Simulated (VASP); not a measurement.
Set up this calculation in VASP 6.6.1, as the native input.

```
Task                   : single point
Functional             : PBE
Potentials or basis    : VASP PAW PBE potentials, release 64 (La, O)
Cutoff                 : 520 eV
k mesh                 : 8 × 8 × 8
Occupations            : fermi-dirac, width 0.0612256 eV
Spin                   : no spin polarisation
Dipole correction      : no
Further INCAR settings : ALGO = Normal; EDIFF = 1e-06; NBANDS = 22
```

The structure of LaO3 (ReO3 type) lies in POSCAR:

```
LaO3
1.0
    4.3995434326      0.0000000000      0.0000000000
    0.0000000000      4.3995434326      0.0000000000
    0.0000000000      0.0000000000      4.3995434326
La O
1 3
Direct
    0.0000000000      0.0000000000      0.0000000000
    0.5000000000      0.0000000000      0.0000000000
    0.0000000000      0.5000000000      0.0000000000
    0.0000000000      0.0000000000      0.5000000000
```

These files were run (other wordings do the same):

INCAR

```
SYSTEM = LaO3
  PREC = Accurate
  ENCUT = 520
  EDIFF = 1E-6
  ISMEAR = -1
  SIGMA = 0.06122561905347299
  LREAL = .False.
  LASPH = .True.
  NELM = 80
  ALGO = Normal
  ISIF = 2
  LWAVE = .False.
  LCHARG = .False.
  GGA = PE
  NBANDS = 22
```

KPOINTS

```
regular mesh
0
Gamma
  8 8 8
  0 0 0
```

Potentials or basis: VASP PAW PBE potentials, release 64 (La, O).

The run is started by

```console
$ cat potpaw_PBE.64/La/POTCAR potpaw_PBE.64/O/POTCAR > POTCAR
$ mpirun -np 1 vasp_std > vasp.out
```

Results of the run:

```json
{
  "Pressure": "1.4 GPa"
}
```

Caveat: an odd number of electrons without spin polarisation forces a metal; a magnetic or distorted state may lie lower.

Run time: 65 s on 1 thread of Intel(R) Xeon(R) Platinum 8259CL CPU @ 2.50GHz (Skylake/Cascade Lake), on a shared host, peak memory 0.25 GiB.
